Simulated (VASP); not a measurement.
# MnO2 (R-3m) in VASP: settings compared, part 2 of 2

VASP 6.6.1. Earlier steps stand in the parts before.

**3. Single point, PBEsol, collinear spin, ferromagnetic start**

This run uses another cell than the first one, of 10.15 Å³/atom.

Input file INCAR:

```
SYSTEM = MnO2
PREC     = Accurate       ! precision mode
ENCUT    = 520            ! plane-wave cutoff, eV
EDIFF    = 1E-6           ! SCF threshold, eV
ISMEAR   = -1             ! smearing method
SIGMA    = 0.05           ! smearing width, eV
LREAL    = .False.        ! projectors in reciprocal space
LASPH    = .True.         ! aspherical terms in the spheres
NELM     = 150            ! most SCF steps
ALGO     = Normal         ! electronic algorithm
ISIF     = 2              ! what is computed and relaxed
LWAVE    = .False.        ! write WAVECAR
LCHARG   = .True.         ! write CHGCAR
ISPIN    = 2              ! spin polarisation
MAGMOM   = 4 0 0          ! initial moments
LORBIT   = 11             ! projections on sites
LMAXMIX  = 4              ! l up to which the mixer works
GGA      = PS             ! functional
LELF     = .True.         ! ELF
LVHAR    = .True.       
NBANDS   = 24             ! bands
```

Input file KPOINTS:

```
Automatic mesh
0
Gamma
  11 11 11
  0 0 0
```

Input file POSCAR:

```
MnO2
1.0
    1.3992749259      0.8078717551      4.4903556470
   -1.3992749259      0.8078717551      4.4903556470
    0.0000000000     -1.6157435103      4.4903556470
Mn O
1 2
Direct
    0.0000000000      0.0000000000      0.0000000000
    0.7356355100      0.7356355100      0.7356355100
    0.2643644900      0.2643644900      0.2643644900
```

Potentials or basis: VASP PAW PBE potentials, release 64 (Mn_pv, O).

On the command line:

```bash
> cat potpaw_PBE.64/Mn_pv/POTCAR potpaw_PBE.64/O/POTCAR > POTCAR
> mpirun -np 1 vasp_std > vasp.out
```

OUTCAR:

```text
SYSTEM = MnO2
   PREC = Accurate
   ENCUT = 520
   EDIFF = 1E-6
   ISMEAR = -1
   LREAL = .False.
   LASPH = .True.
   NELM = 150
   ISIF = 2
   ISPIN = 2
   LORBIT = 11
   GGA = PS

 ion  position               nearest neighbor table
   1  0.000  0.000  0.000-   2 1.86   2 1.86   3 1.86   3 1.86   2 1.86   3 1.86
   2  0.736  0.736  0.736-   1 1.86   1 1.86   1 1.86
   3  0.264  0.264  0.264-   1 1.86   1 1.86   1 1.86

  LATTYP: Found a trigonal (rhomboedric) cell.
 ALAT       =     4.7722029428
 COS(alpha) =     0.8280515398

  Lattice vectors:

 A1 = (   1.3992749259,   0.8078717551,   4.4903556470)
 A2 = (  -1.3992749259,   0.8078717551,   4.4903556470)
 A3 = (   0.0000000000,  -1.6157435103,   4.4903556470)

Analysis of symmetry for initial positions (statically):
=====================================================================
 Subroutine PRICEL returns:
 Original cell was already a primitive cell.

 Routine SETGRP: Setting up the symmetry group for a
 trigonal (rhombohedral) supercell.

 Subroutine GETGRP returns: Found 12 space group operations
 (whereof 12 operations were pure point group operations)
 out of a pool of 12 trial point group operations.

The static configuration has the point symmetry D_3d.

Analysis of symmetry for dynamics (positions and initial velocities):
=====================================================================
 Subroutine PRICEL returns:
 Original cell was already a primitive cell.

 Routine SETGRP: Setting up the symmetry group for a
 trigonal (rhombohedral) supercell.

 Subroutine GETGRP returns: Found 12 space group operations
 (whereof 12 operations were pure point group operations)
 out of a pool of 12 trial point group operations.

The dynamic configuration has the point symmetry D_3d.

Analysis of structural, dynamic, and magnetic symmetry:
=====================================================================
 Subroutine PRICEL returns:
 Original cell was already a primitive cell.

 Routine SETGRP: Setting up the symmetry group for a
 trigonal (rhombohedral) supercell.

 Subroutine GETGRP returns: Found 12 space group operations
 (whereof 12 operations were pure point group operations)
 out of a pool of 12 trial point group operations.

The overall configuration has the point symmetry D_3d.

 Subroutine INISYM returns: Found 12 space group operations
 (whereof 12 operations are pure point group operations),
 and found     1 'primitive' translations

----------------------------------------------------------------------------------------

                                     Primitive cell

  volume of cell :      30.4563

  direct lattice vectors                    reciprocal lattice vectors
     1.399274926  0.807871755  4.490355647     0.357327921  0.206303371  0.074233170
    -1.399274926  0.807871755  4.490355647    -0.357327921  0.206303371  0.074233170
     0.000000000 -1.615743510  4.490355647     0.000000000 -0.412606743  0.074233170

  length of vectors
     4.772202943  4.772202943  4.772202943     0.419231306  0.419231306  0.419231306

  position of ions in fractional coordinates (direct lattice)
     0.000000000  0.000000000  0.000000000
     0.735635510  0.735635510  0.735635510
     0.264364490  0.264364490  0.264364490

  ion indices of the primitive-cell ions
[... 71 lines left out ...]
   LNONCOLLINEAR =      F non collinear calculations
   LSORBIT =      F    spin-orbit coupling
   LASPH  =      T    aspherical Exc in radial PAW
   ENCUT  =  520.0 eV  38.22 Ry    6.18 a.u.   8.87  8.87  8.87*2*pi/ulx,y,z
   NELM   =    150;   NELMIN=  2; NELMDL= -5     # of ELM steps
   EDIFF  = 0.1E-05   stopping-criterion for ELM
   LREAL  =      F    real-space projection
   EDIFFG = 0.1E-04   stopping-criterion for IOM
   NSW    =      0    number of steps for IOM
   IBRION =     -1    ionic relax: 0-MD 1-quasi-New 2-CG
   NFREE  =      0    steps in history (QN), initial steepest desc. (CG)
   ISIF   =      2    stress and relaxation
   ISYM   =      2    0-nonsym 1-usesym 2-fastsym
   POTIM  = 0.5000    time-step for ionic-motion
   TEBEG  =    0.0;   TEEND  =   0.0 temperature during run
   PSTRESS=    0.0 pullay stress
   NELECT =      25.0000    total number of electrons
   NUPDOWN=      -1.0000    fix difference up-down
   EMIN   =  10.00;   EMAX   =-10.00  energy-range for DOS
   EFERMI =   0.00;   METHOD = LEGACY
   ISMEAR =    -1;   SIGMA  =   0.05  broadening in eV -4-tet -1-fermi 0-gaus
   EFERMI_NEDOS =   21; number of points for ismear=-14 and -15
   IALGO  =     38    algorithm
   IMIX   =      4    mixing-type and parameters
     AMIX     =   0.40;   BMIX     =  1.00
     AMIX_MAG =   1.60;   BMIX_MAG =  1.00
  volume/ion in A,a.u.               =      10.15        68.51
  Fermi-wavevector in a.u.,A,eV,Ry     =   1.532836  2.896640 31.968059  2.349586
  Thomas-Fermi vector in A             =   2.639987
   LORBIT       =     11    0 simple, 1 ext, 2 COOP (PROOUT), +10 PAW based schemes
   GGA     = PS    functional components
   LHFCALC =     F    Hartree Fock is set to
   AEXX    =    0.0000 exact exchange contribution
   IVDW    =     0    specifies the selected vdW correction
   LEPSILON=     F    determine dielectric tensor
   LRPA    =     F    only Hartree local field effects (RPA)
 spin polarized calculation
  energy-cutoff  :      520.00
  volume of cell :       30.46
 maximum number of plane-waves:       833
   NGX = 17   NGY = 17   NGZ = 17

 number of electron      25.0000004 magnetization       2.9996113

 Free energy of the ion-electron system (eV)
  ---------------------------------------------------
  ext. energy  EPLUGINS =         0.00000000
  ---------------------------------------------------
  free energy    TOTEN  =       -24.98305953 eV

  energy without entropy =      -24.98295333  energy(sigma->0) =      -24.98300643

 E-fermi :   4.3026     XC(G=0): -11.4198

 val. band max:        4.0409575360   @ k =  -0.4545   0.4545   0.4545
 cond. band min:       4.5365664263   @ k =   0.0000   0.0000   0.0000
 fundamental gap:      0.4956088903
 Fermi energy:         4.3026094400

 spin component 1

 k-point     1 :       0.0000    0.0000    0.0000
  band No.  band energies     occupation
      1     -46.2771      1.00000
      2     -46.2771      1.00000
      3     -46.2616      1.00000
      4     -16.2441      1.00000
      5     -13.5826      1.00000
      6      -2.9500      1.00000
[... 637 lines left out ...]
     23      25.3447      0.00000
     24      28.1948      0.00000

 [... further k-points ...]

 spin component 2

 k-point     1 :       0.0000    0.0000    0.0000
  band No.  band energies     occupation
      1     -43.3020      1.00000
      2     -43.3020      1.00000
      3     -43.1453      1.00000
      4     -16.0239      1.00000
      5     -13.4014      1.00000
      6      -2.0965      1.00000
[... 637 lines left out ...]
     23      25.8873      0.00000
     24      28.5947      0.00000

 [... further k-points ...]

------------------------ aborting loop because EDIFF is reached ----------------------------------------

  FORCE on cell =-STRESS in cart. coord.  units (eV):
  Direction    XX          YY          ZZ          XY          YZ          ZX
  --------------------------------------------------------------------------------------
  -------------------------------------------------------------------------------------
  Total        2.7865563      2.7865563      1.9290662      0.0000000     -0.0000000      0.0000000
  in kB      146.5888475    146.5888475    101.4799513      0.0000000     -0.0000000      0.0000000
  external PRESSURE =     131.5525488 kB  Pullay stress =       0.0000000 kB

 VOLUME and BASIS-vectors are now :
 -----------------------------------------------------------------------------
  energy-cutoff  :      520.00
  volume of cell :       30.46
      direct lattice vectors                 reciprocal lattice vectors
     1.399274926  0.807871755  4.490355647     0.357327921  0.206303371  0.074233170
    -1.399274926  0.807871755  4.490355647    -0.357327921  0.206303371  0.074233170
     0.000000000 -1.615743510  4.490355647     0.000000000 -0.412606743  0.074233170

 POSITION                                       TOTAL-FORCE (eV/Angst)
 -----------------------------------------------------------------------------------
      0.00000      0.00000      0.00000         0.000000      0.000000      0.000000
      0.00000     -0.00000      9.90980         0.000000     -0.000000      0.894949
      0.00000     -0.00000      3.56127         0.000000      0.000000     -0.894949
 -----------------------------------------------------------------------------------
    total drift:                                0.000000      0.000000      0.000000

  FREE ENERGIE OF THE ION-ELECTRON SYSTEM (eV)
  ---------------------------------------------------
  free  energy   TOTEN  =       -24.9830595315 eV

  energy  without entropy=      -24.9829533326  energy(sigma->0) =      -24.98300643

 total charge

# of ion       s       p       d       tot
------------------------------------------
    1        0.387   6.536   5.011  11.934
    2        1.578   3.436   0.000   5.015
    3        1.578   3.436   0.000   5.015
--------------------------------------------------
tot          3.544  13.408   5.011  21.964

 magnetization (x)

# of ion       s       p       d       tot
------------------------------------------
    1        0.031   0.043   2.707   2.781
    2        0.004   0.064   0.000   0.068
    3        0.004   0.064   0.000   0.068
--------------------------------------------------
tot          0.038   0.171   2.707   2.916
```

Run time: 5.3 min. Hardware: 1 thread of AMD EPYC 9R45 (Zen 5), shared host; peak memory 0.31 GiB.

What came out:

- Free energy: -24.9831 eV
- Pressure: 13.2 GPa
- Largest force: 0.895 eV/Å
- Band gap on the k mesh: 0.50 eV (least direct gap 0.55 eV)
- Net moment: 3.00 μB per cell
- Site moments: Mn +2.78; O +0.07 μB
- Valence electrons inside the program's atomic spheres: Mn 11.93; O 5.01

Forces on the atoms (eV/Å):
```
Mn   0.000  0.000  0.000
O    0.000  0.000  0.895
O    0.000  0.000 -0.895
```

Levels at points of the mesh, in eV from the valence-band top:
Spin up:
```
           k point  band 12  band 13  band 14  band 15  band 16  band 17
(0.00, 0.00, 0.00)    -1.70    -1.49    -0.33     3.01     3.01     7.32
```
Spin down:
```
           k point  band 9  band 10  band 11  band 12  band 13  band 14
(0.00, 0.00, 0.00)   -1.57    -1.57    -1.25     0.50     0.50     2.37
```

Caveat: the cell stands under pressure; the PAW data sets were made with another functional, which shifts forces and pressure a little; a cell with one magnetic atom can't hold antiferromagnetic order, which such compounds often take.

**4. Single point, PBEsol, collinear spin, ferromagnetic start**

This run uses another cell than the first one, of 10.37 Å³/atom.

Input file INCAR:

```
SYSTEM = MnO2
ALGO     = Normal         ! electronic algorithm
EDIFF    = 1E-7           ! SCF threshold, eV
ENCUT    = 520            ! plane-wave cutoff, eV
GGA      = PS             ! functional
ISIF     = 2              ! what is computed and relaxed
ISMEAR   = -1             ! smearing method
ISPIN    = 2              ! spin polarisation
LASPH    = .TRUE.         ! aspherical terms in the spheres
LCHARG   = .FALSE.        ! write CHGCAR
LMAXMIX  = 4              ! l up to which the mixer works
LORBIT   = 11             ! projections on sites
LREAL    = .FALSE.        ! projectors in reciprocal space
LWAVE    = .FALSE.        ! write WAVECAR
MAGMOM   = 4 0 0          ! initial moments
NBANDS   = 24             ! bands
NELM     = 150            ! most SCF steps
PREC     = Accurate       ! precision mode
SIGMA    = 0.05           ! smearing width, eV
```

Input file KPOINTS:

```
k-points
0
G
  11 11 11
  0 0 0
```

Input file POSCAR:

```
MnO2
1.0
    1.4091292993      0.8135611802      4.5219789117
   -1.4091292993      0.8135611802      4.5219789117
    0.0000000000     -1.6271223606      4.5219789117
Mn O
1 2
Direct
    0.0000000000      0.0000000000      0.0000000000
    0.7356355100      0.7356355100      0.7356355100
    0.2643644900      0.2643644900      0.2643644900
```

On the command line:

```bash
> cat potpaw_PBE.64/Mn_pv/POTCAR potpaw_PBE.64/O/POTCAR > POTCAR
> mpirun -np 1 vasp_std > vasp.out
```

Wall time 5.9 min (1 thread of AMD EPYC 9R45 (Zen 5), shared host); peak memory 0.31 GiB.

It converged, with:

| Item | Value |
| --- | --- |
| Free energy | -25.0266 eV |
| Pressure | 7.9 GPa |
| Largest force | 0.542 eV/Å |
| Band gap on the k mesh | 0.58 eV (least direct gap 0.63 eV) |
| Net moment | 3.00 μB per cell |
| Site moments | Mn +2.80; O +0.06 μB |
| Valence electrons inside the program's atomic spheres | Mn 11.88; O 5.00 |

Forces in eV/Å, atoms in the order of the input:
```
Mn   0.000  0.000  0.000
O    0.000  0.000  0.542
O    0.000  0.000 -0.542
```

Stress tensor (GPa, compression positive):
```
8.66 0.00 0.00
0.00 8.66 0.00
0.00 0.00 6.41
```

Levels at points of the mesh, in eV from the valence-band top:
Spin up:
```csv
k point,band 11,band 12,band 13,band 14,band 15,band 16,band 17,band 18
"(0.00, 0.00, 0.00)",-1.61,-1.61,-1.38,-0.32,2.96,2.96,7.22,10.30
```
Spin down:
```
           k point  band 7  band 8  band 9  band 10  band 11  band 12  band 13  band 14  band 15  band 16
(0.00, 0.00, 0.00)   -5.45   -5.45   -1.49    -1.49    -1.16     0.58     0.58     2.39     4.32     4.32
```

Caveat: the cell stands under pressure; the PAW data sets were made with another functional, which shifts forces and pressure a little; a cell with one magnetic atom can't hold antiferromagnetic order, which such compounds often take.

**5. Single point, PBEsol, collinear spin, ferromagnetic start**

This run uses another cell than the first one, of 10.58 Å³/atom.

Input file INCAR:

```
SYSTEM = MnO2
  ALGO = Normal
  EDIFF = 1E-6
  ENCUT = 520
  GGA = PS
  ISIF = 2
  ISMEAR = -1
  ISPIN = 2
  LASPH = .True.
  LCHARG = .True.
  LELF = .True.
  LMAXMIX = 4
  LORBIT = 11
  LREAL = .False.
  LVHAR = .True.
  LWAVE = .False.
  MAGMOM = 4 0 0
  NBANDS = 24
  NELM = 150
  PREC = Accurate
  SIGMA = 0.05
```

Input file KPOINTS:

```
k-points
0
Gamma
  11 11 11
  0 0 0
```

Input file POSCAR:

```
MnO2
1.0
    1.4188477395      0.8191721243      4.5531659587
   -1.4188477395      0.8191721243      4.5531659587
    0.0000000000     -1.6383442487      4.5531659587
Mn O
1 2
Direct
    0.0000000000      0.0000000000      0.0000000000
    0.7356355100      0.7356355100      0.7356355100
    0.2643644900      0.2643644900      0.2643644900
```

On the command line:

```bash
> cat potpaw_PBE.64/Mn_pv/POTCAR potpaw_PBE.64/O/POTCAR > POTCAR
> mpirun -np 1 vasp_std > vasp.out
```

Wall time 5.2 min (1 thread of AMD EPYC 9R45 (Zen 5), shared host); peak memory 0.32 GiB.

The run converged. Its results:

```
Free energy                                           : -25.0499 eV
Pressure                                              : 3.1 GPa
Largest force                                         : 0.217 eV/Å
Band gap on the k mesh                                : 0.66 eV (least direct gap 0.72 eV)
Net moment                                            : 3.00 μB per cell
Site moments                                          : Mn +2.82; O +0.05 μB
Valence electrons inside the program's atomic spheres : Mn 11.82; O 4.99
```

Forces in eV/Å, atoms in the order of the input:
```
Mn   0.000  0.000  0.000
O    0.000  0.000  0.217
O    0.000  0.000 -0.217
```

Stress tensor (GPa, compression positive):
```
3.20 0.00 0.00
0.00 3.20 0.00
0.00 0.00 2.94
```

Levels at points of the mesh, in eV from the valence-band top:
Spin up:
| k point | band 12 | band 13 | band 14 | band 15 | band 16 | band 17 |
| --- | --- | --- | --- | --- | --- | --- |
| (0.00, 0.00, 0.00) | -1.52 | -1.28 | -0.31 | 2.90 | 2.90 | 7.13 |
Spin down:
| k point | band 9 | band 10 | band 11 | band 12 | band 13 | band 14 |
| --- | --- | --- | --- | --- | --- | --- |
| (0.00, 0.00, 0.00) | -1.42 | -1.42 | -1.08 | 0.66 | 0.66 | 2.40 |

Caveat: the cell stands under pressure; the PAW data sets were made with another functional, which shifts forces and pressure a little; a cell with one magnetic atom can't hold antiferromagnetic order, which such compounds often take.

**6. The runs side by side**

```tsv
level	potentials or basis	cell	cutoff (eV)	gap on the mesh (eV)	pressure (GPa)	moment (μB)	largest force (eV/Å)
LDA	VASP PAW LDA potentials, release 64 (Mn_sv, O)	a = 4.904 Å, angles 34.1°, 3 atoms	700	0.43	-12.3	3.00	0.80
PBEsol	VASP PAW PBE potentials, release 64 (Mn_pv, O)	a = 4.772 Å, angles 34.1°, 3 atoms	520	0.50	13.2	3.00	0.89
PBEsol	VASP PAW PBE potentials, release 64 (Mn_pv, O)	a = 4.806 Å, angles 34.1°, 3 atoms	520	0.58	7.9	3.00	0.54
PBEsol	VASP PAW PBE potentials, release 64 (Mn_pv, O)	a = 4.839 Å, angles 34.1°, 3 atoms	520	0.66	3.1	3.00	0.22
```

Alike in all rows: task single point; spin collinear, ferromagnetic start; k mesh 11 × 11 × 11; smearing fermi-dirac 0.05 eV.

Caveats: a cell with one magnetic atom can't hold antiferromagnetic order, which such compounds often take; the cell stands under pressure (at least some runs); the PAW data sets were made with another functional, which shifts forces and pressure a little (at least some runs); the cell stands under tension (at least some runs).

Absolute energies hang on the potentials; compare differences alone.
